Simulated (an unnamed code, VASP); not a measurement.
LiTa3O4: VASP beside the unnamed code

```
CELL_PARAMETERS angstrom
2.87476 0.00299 -0.00616
-0.08518 2.92218 0.00496
-0.38112 -0.49917 10.85284
ATOMIC_POSITIONS crystal
Li 0.79438 0.98103 0.85972
Ta 0.63457 0.05818 0.38411
Ta 0.34404 0.43964 0.59791
Ta 0.08684 0.51293 0.08629
O 0.85823 0.95507 0.68361
O 0.59505 0.02207 0.14350
O 0.56436 0.48908 0.94874
O 0.12252 0.54200 0.29612
```

Alike in both runs: functional PBE; k mesh 10 × 10 × 4; occupations gaussian, width 0.1 eV; no spin polarisation.

The unnamed code relaxed the structure, and its values are those at the end. VASP's run is a single point on that final structure, the one shown.

```csv
,VASP,unnamed code
version,VASP 6.6.1,unnamed code
potentials or method,"VASP PAW PBE potentials, release 64 (Li_sv, Ta_pv, O)","scalar-relativistic, plane waves, PAW"
plane-wave cutoff (eV),520,420
valence electrons in the cell,60,66
```

VASP gave:

| Quantity | Value |
| --- | --- |
| gap on the k mesh at the Fermi level (eV) | none |
| rms of the force components (eV/Å) | 0.017 |

What did the unnamed code give for the same quantities?

gap on the k mesh at the Fermi level (eV): none; rms of the force components (eV/Å): 0.000.

A gap of «none» marks a metal or a gap that the smearing closes. VASP's potentials hold 60 valence electrons a cell and the unnamed code's 66, so a difference there can come from the potentials and not from the codes.

Spin-orbit coupling is off throughout. Noted on VASP's run: the cutoff is under 1.25 times that of the potentials, so the pressure is a little rough.

Time and hardware:

|  | VASP | unnamed code |
| --- | --- | --- |
| wall time | not given | 208 s |
| run on | 1 core | 3 threads |
| processor | AMD EPYC 9R45 (Zen 5) | Intel Xeon at 2.7 GHz |
| launch command | `mpirun -np 1 vasp_std > vasp.out` | `dft run input.yaml --threads 3 --pin off --max-ram 7680MiB --backend cpu --events-out ev --progress --plain --runs-dir out` |

Each time is that of a single run on a host shared with other jobs, which can slow it. The unnamed code's time covers its whole relaxation, of 10 steps. The unnamed code was a development build. These times show the scale of the cost.
